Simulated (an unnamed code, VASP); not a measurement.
## MgO in VASP and in the unnamed code

The input INCAR:

```
SYSTEM = MgO
ALGO = Normal ; DIPOL = 0.5 0.5 0.500
EDIFF = 1E-6 ; ENCUT = 520
GGA = PE ; GGA_COMPAT = .False.
IDIPOL = 3 ; ISIF = 2
ISMEAR = 0 ; IVDW = 12
LASPH = .True. ; LCHARG = .False.
LDIPOL = .True. ; LREAL = .False.
LWAVE = .False. ; NBANDS = 11
NELM = 120 ; NELMDL = -8
PREC = Accurate ; SIGMA = 0.02
```

File KPOINTS:

```
k-points
0
Gamma
  9 9 1
  0 0 0
```

POSCAR

```
MgO
1.0
    3.2990000000      0.0000000000      0.0000000000
   -1.6495000000      2.8570178071      0.0000000000
    0.0000000000      0.0000000000     28.0000000000
Mg O
1 1
Direct
    0.3333333333      0.6666666667      0.5025535714
    0.6666666667      0.3333333333      0.4974464286
```

Input for the unnamed code:

```yaml
crystal:
  lattice:
    - [3.299, 0.0, 0.0]
    - [-1.6495, 2.8570178071, 0.0]
    - [0.0, 0.0, 28.0]
  atoms:
    - { symbol: Mg, position: [0.3333333333, 0.6666666667, 0.5025535714] }
    - { symbol: O, position: [0.6666666667, 0.3333333333, 0.4974464286] }
  periodic: [true, true, false]
basis:
  ecutwfc: 420
kpoints:
  mp_grid: { grid: [9, 9, 1] }
hamiltonian:
  xc: pbe
  dispersion: d3bj
scf:
  occupations: { method: gaussian, width: 0.02 }
output:
  forces: true
  stress: true
  eigenvalues: true
```

Alike in both runs: task single point; functional PBE; dispersion D3(BJ); k mesh 9 × 9 × 1; occupations gaussian, width 0.02 eV; no spin polarisation.

```csv
,VASP,unnamed code
version,VASP 6.6.1,unnamed code
potentials or method,"VASP PAW PBE potentials, release 64 (Mg, O)","scalar-relativistic, plane waves, PAW"
plane-wave cutoff (eV),520,420
valence electrons in the cell,8,16
```

```csv
,VASP,unnamed code,unnamed code less VASP
gap on the k mesh at the Fermi level (eV),3.14,3.15,+0.012
least direct gap on the mesh (eV),3.44,3.45,+0.006
rms of the force components (eV/Å),0.409,0.399,-0.0097
```

Atom by atom the forces differ by 0.010 eV/Å (rms over components). VASP's potentials hold 8 valence electrons a cell and the unnamed code's 16, so a difference there can come from the potentials and not from the codes.

Cost of the runs:

|  | VASP | unnamed code |
| --- | --- | --- |
| wall time | not given | 5.8 s |
| run on | 1 core | 1 thread |
| processor | Intel Xeon 8259CL | Arm Neoverse N1 |
| launch command | `mpirun -np 1 vasp_std > vasp.out` | `dft run input.yaml --threads 1 --pin off --max-ram 3072MiB --backend cpu --events-out ev --progress --plain --runs-dir out` |

Each time is that of a single run on a shared host, so it is rough. A run may also have computed things that aren't shown. The unnamed code was a development build. These times show the scale of the cost.
